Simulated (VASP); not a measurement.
Here is a VASP 6.6.1 calculation.

File INCAR:

```
ALGO = Normal
EDIFF = 1E-7
ENCUT = 520
GGA = PE
ISIF = 2
ISMEAR = -1
LASPH = True
LCHARG = True
LELF = True
LREAL = False
LVHAR = True
LWAVE = False
NBANDS = 20
NELM = 80
PREC = Accurate
SIGMA = 0.1
```

The input KPOINTS:

```
k-points
0
Gamma
  13 9 9
```

The input POSCAR:

```
AlCo
1.0
    0.0000000000      0.0000000000      2.8528193276
    2.8528193276     -2.8528193276      0.0000000000
    2.8528193276      2.8528193276      0.0000000000
Co Al
2 2
Direct
    0.0000000000      0.0000000000      0.0000000000
    0.0000000000      0.5000000000      0.5000000000
    0.5000000000      0.5000000000      0.0000000000
    0.5000000000      0.0000000000      0.5000000000
```

Potentials or basis: VASP PAW PBE potentials, release 64 (Co, Al).

Run with:

```console
$ cat potpaw_PBE.64/Co/POTCAR potpaw_PBE.64/Al/POTCAR > POTCAR
$ mpirun -np 1 vasp_std > vasp.out
```

(1) Predict the pressure.

(2) What does it give for the band gap on the k mesh?

## Answers

(1) -0.1 GPa.

(2) zero (bands 12 and 13 overlap by 1.01 eV).

Caveat: the run has no spin polarisation.

The PBE single point behind this (4 atoms in its input) needed 50 s (wall time) on one MPI rank of Intel Xeon Platinum 8488C (Sapphire Rapids). The host was shared with other jobs.
